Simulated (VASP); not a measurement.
TiSi18N24 (a cell with a defect): single point with PBE

The system is TiSi18N24 (a cell with a defect).

```
CELL_PARAMETERS angstrom
7.66339 0.00000 0.00000
-3.83169 6.63669 0.00000
0.00000 0.00000 8.77842
ATOMIC_POSITIONS crystal
Si 0.22956 0.82339 0.24847
Si 0.40560 0.23065 0.08226
Si 0.82311 0.59182 0.08263
Si 0.17555 0.40671 0.24835
Si 0.59226 0.76908 0.24871
Si 0.76723 0.17470 0.08253
Si 0.23490 0.82600 0.58727
Si 0.40868 0.23537 0.41403
Si 0.82533 0.58983 0.41457
Si 0.17268 0.40914 0.58711
Si 0.58932 0.76359 0.58767
Si 0.76310 0.17294 0.41440
Si 0.23077 0.82423 0.91916
Si 0.40575 0.22986 0.75298
Si 0.82247 0.59224 0.75334
Si 0.17487 0.40710 0.91907
Si 0.59240 0.76827 0.91944
Si 0.76844 0.17555 0.75322
N 0.33277 0.66668 0.25567
N 0.66501 0.33214 0.08328
N 0.96804 0.66479 0.25002
N 0.29756 0.96936 0.08488
N 0.66954 0.70006 0.08528
N 0.33214 0.30244 0.24969
N 0.02982 0.32995 0.08479
N 0.69641 0.02953 0.25010
N 0.33253 0.66661 0.58188
N 0.66546 0.33233 0.41971
N 0.96856 0.68484 0.58315
N 0.28147 0.96972 0.41872
N 0.68503 0.71530 0.41934
N 0.31301 0.28367 0.58237
N 0.02944 0.31407 0.41856
N 0.71644 0.02923 0.58299
N 0.33299 0.66679 0.91841
N 0.66525 0.33227 0.74599
N 0.96818 0.66901 0.91692
N 0.30162 0.96939 0.75158
N 0.66585 0.69648 0.75199
N 0.32842 0.29883 0.91640
N 0.02997 0.33415 0.75167
N 0.70052 0.02959 0.91680
Ti 0.99899 0.99948 0.50090
```

| Item | Value |
| --- | --- |
| Program | VASP 6.6.1 |
| Task | single point |
| Functional | PBE |
| Potentials or basis | VASP PAW PBE potentials, release 64 (Si, N, Ti_sv) |
| Cutoff | 520 eV |
| k mesh | 2 × 2 × 2, shifted |
| Occupations | fermi-dirac, width 0.01 eV |
| Spin | no spin polarisation |

- Largest force: 0.168 eV/Å

Forces in eV/Å, atoms in the order of the input:
```
Si  -0.097 -0.084 -0.008
Si  -0.051  0.063 -0.018
Si  -0.024  0.009 -0.012
Si  -0.010  0.003 -0.016
Si   0.086 -0.077  0.013
Si   0.126  0.110  0.001
Si  -0.128 -0.072  0.019
Si  -0.075 -0.001 -0.025
Si  -0.056 -0.023 -0.023
Si   0.056  0.020  0.027
Si   0.075 -0.001  0.020
Si   0.125  0.072 -0.015
Si  -0.124 -0.111 -0.003
Si  -0.084  0.078 -0.013
Si   0.009 -0.008  0.017
Si   0.027 -0.008  0.008
Si   0.049 -0.059  0.013
Si   0.098  0.088  0.010
N   -0.047 -0.010  0.014
N    0.035  0.003 -0.002
N    0.092  0.088  0.035
N    0.016 -0.093  0.004
N   -0.026  0.031 -0.021
N    0.047  0.007  0.039
N   -0.086 -0.099  0.006
N   -0.040  0.093  0.010
N   -0.013 -0.016 -0.005
N    0.015  0.020  0.010
N    0.052  0.105 -0.018
N    0.040 -0.077 -0.010
N   -0.004  0.051 -0.074
N    0.002 -0.051  0.073
N   -0.052 -0.103  0.013
N   -0.036  0.075  0.002
N   -0.035 -0.004  0.000
N    0.044  0.010 -0.013
N    0.087  0.099 -0.008
N    0.039 -0.094 -0.010
N   -0.049 -0.005 -0.040
N    0.027 -0.030  0.024
N   -0.094 -0.088 -0.037
N   -0.019  0.090 -0.001
Ti   0.001 -0.002  0.016
```

Levels at points of the mesh, in eV from the Fermi level:
```tsv
k point	band 97	band 98	band 99	band 100	band 101	band 102	band 103	band 104	band 105	band 106
(0.25, 0.25, 0.25)	-2.67	-2.42	-2.34	-2.23	-0.01	0.04	0.37	1.72	1.82	2.95
```

Run time: 2.3 min on 1 × NVIDIA H100 80GB with 1 thread of AMD EPYC 7R13 Processor (Zen 3), with other jobs on the host, peak memory 1.7 GiB.

Caveat: the cell carries a net charge on a neutralising background, which shifts energy and pressure; the cell is charged against a uniform background, so pressure and absolute levels hang on convention.
